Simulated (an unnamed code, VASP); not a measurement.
# Sn in VASP and in the unnamed code

```
Sn
1.0
    -2.87270    2.87483    1.54806
     2.87483   -2.87270    1.54806
     2.87290    2.87290   -1.54416
Sn
2
Direct
  0.00004 0.99996 0.00000
  0.74996 0.25004 0.50000
```

Alike in both runs: task single point; functional revPBE; k mesh 18 × 18 × 12; occupations fermi-dirac, width 0.1 eV; no spin polarisation.

|  | VASP | unnamed code |
| --- | --- | --- |
| version | VASP 6.6.1 | unnamed code |
| potentials or method | VASP PAW PBE potentials, release 64 (Sn_d) | plane waves (420 eV) with PAW, scalar-relativistic |
| plane-wave cutoff (eV) | 520 | 420 |
| valence electrons in the cell | 28 | 28 |

The unnamed code gave:

| Quantity | Value |
| --- | --- |
| pressure (GPa) | 7.7 |
| traceless stress, the component that is largest in VASP (GPa) | 0.27 |

Q: What did VASP give for the same quantities?

A: Pressure (GPa): 7.6; traceless stress, the component that is largest in VASP (GPa): 0.28.

VASP's potentials were made for PBE, not for revPBE.
